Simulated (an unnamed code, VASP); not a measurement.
Zr3Se4: VASP beside the unnamed code

INCAR

```
ALGO = Normal ; EDIFF = 1E-6
ENCUT = 520 ; GGA = PE
ISIF = 2 ; ISMEAR = 0
LASPH = True ; LCHARG = False
LREAL = False ; LWAVE = False
NBANDS = 39 ; NELM = 80
PREC = Accurate ; SIGMA = 0.1
```

File KPOINTS:

```
k-points
0
Gamma
  6 6 4
```

File POSCAR:

```
Zr3Se4
1.0
    5.0213510000      0.0000000000      0.0000000000
   -2.5106755000      4.3486175300      0.0000000000
    0.0000000000      0.0000000000      7.1641752200
Zr Se
3 4
Direct
    0.0000000000      0.0000000000      0.0000000000
    0.3333333300      0.6666666700      0.0000000000
    0.3333333300      0.6666666700      0.5000000000
    0.6666666700      0.3333333300      0.8450222700
    0.6666666700      0.3333333300      0.1549777300
    0.3333333300      0.6666666700      0.2467730200
    0.3333333300      0.6666666700      0.7532269800
```

Input for the unnamed code:

```yaml
crystal:
  lattice:
    - [5.021351, 0.0, 0.0]
    - [-2.5106755, 4.34861753, 0.0]
    - [0.0, 0.0, 7.16417522]
  atoms:
    - { symbol: Zr, position: [0.0, 0.0, 0.0] }
    - { symbol: Zr, position: [0.33333333, 0.66666667, 0.0] }
    - { symbol: Zr, position: [0.33333333, 0.66666667, 0.5] }
    - { symbol: Se, position: [0.66666667, 0.33333333, 0.84502227] }
    - { symbol: Se, position: [0.66666667, 0.33333333, 0.15497773] }
    - { symbol: Se, position: [0.33333333, 0.66666667, 0.24677302] }
    - { symbol: Se, position: [0.33333333, 0.66666667, 0.75322698] }
basis:
  ecutwfc: 420
kpoints:
  mp_grid: { grid: [6, 6, 4] }
hamiltonian:
  xc: pbe
scf:
  occupations: { method: gaussian, width: 0.1 }
  lower_state_search: "off"
output:
  forces: true
  stress: true
  eigenvalues: true
```

Alike in both runs: task single point; functional PBE; k mesh 6 × 6 × 4; occupations gaussian, width 0.1 eV; no spin polarisation.

|  | VASP | unnamed code |
| --- | --- | --- |
| version | VASP 6.6.1 | unnamed code |
| potentials or method | VASP PAW PBE potentials, release 64 (Zr_sv, Se), cutoff 520 eV | scalar-relativistic, plane waves, PAW |
| valence electrons in the cell | 60 | 100 |

```csv
,VASP,unnamed code,unnamed code less VASP
gap on the k mesh at the Fermi level (eV),none,none,-
rms of the force components (eV/Å),2.014,2.020,+0.0065
```

Atom by atom the forces differ by 0.037 eV/Å (rms over components). A gap of «none» marks a metal or a gap that the smearing closes. With one functional, cell and mesh, what is left measures potentials, basis and numerics. VASP's potentials hold 60 valence electrons a cell and the unnamed code's 100, so a difference there can come from the potentials and not from the codes.

Cost of the runs:

|  | VASP | unnamed code |
| --- | --- | --- |
| wall time | not given | 6.8 s |
| run on | 1 core | 1 thread |
| processor | Intel Xeon 6975P-C | AMD EPYC 9R45 (Zen 5) |
| launch command | `mpirun -np 1 vasp_std > vasp.out` | `dft run input.yaml --threads 1 --pin off --max-ram 2560MiB --backend cpu --events-out ev --progress --plain --runs-dir out` |

Each time is that of a single run on a shared host, so it is rough. A run may also have computed things that aren't shown. The unnamed code was a development build.
